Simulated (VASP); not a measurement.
Set up this calculation in VASP 6.6.1, as the native input.

```
Task                   : single point
Functional             : PBE
Dispersion             : D3(BJ)
Potentials or basis    : VASP PAW PBE potentials, release 64 (Se, Bi_d)
Cutoff                 : 400 eV
k mesh                 : 9 × 9 × 1
Occupations            : gaussian, width 0.01 eV
Spin                   : no spin polarisation
Dipole correction      : no
Further INCAR settings : ALGO = Normal; EDIFF = 1e-06; NBANDS = 32; NELMDL = -8
```

The structure of Bi2Se3 lies in POSCAR:

```
Bi2Se3
1.0
    4.1430000000      0.0000000000      0.0000000000
   -2.0715000000      3.5879432479      0.0000000000
    0.0000000000      0.0000000000     21.9661842667
Se Bi
3 2
Direct
    0.0000000000      0.0000000000      0.3406161945
    0.6666666667      0.3333333333      0.5000000000
    0.3333333333      0.6666666667      0.6593838055
    0.3333333333      0.6666666667      0.4121188630
    0.0000000000      0.0000000000      0.5878811370
```

The input as run:

INCAR

```
PREC = Accurate
ENCUT = 400
EDIFF = 1E-6
ISMEAR = 0
SIGMA = 0.01
LREAL = F
LASPH = T
NELM = 120
ALGO = Normal
ISIF = 2
LWAVE = F
LCHARG = F
GGA = PE
IVDW = 12
NBANDS = 32
GGA_COMPAT = F
NELMDL = -8
```

KPOINTS

```
Automatic mesh
0
Gamma
  9 9 1
```

Potentials or basis: VASP PAW PBE potentials, release 64 (Se, Bi_d).

Run with:

```bash
$ cat potpaw_PBE.64/Se/POTCAR potpaw_PBE.64/Bi_d/POTCAR > POTCAR
$ mpirun -np 1 vasp_std > vasp.out
```

Results of the run:

| Item | Value |
| --- | --- |
| Largest force | 0.011 eV/Å |
| Band gap on the k mesh | 0.90 eV (least direct gap 1.28 eV) |
| Dispersion energy per atom | -0.317 eV |

Caveat: there is no dipole correction, which matters where the two faces differ; spin-orbit coupling is left out, which moves the levels of the heavy elements.

Wall time 2.8 min on 1 thread of Intel Xeon 8481C, on a shared host, peak memory 0.36 GiB.
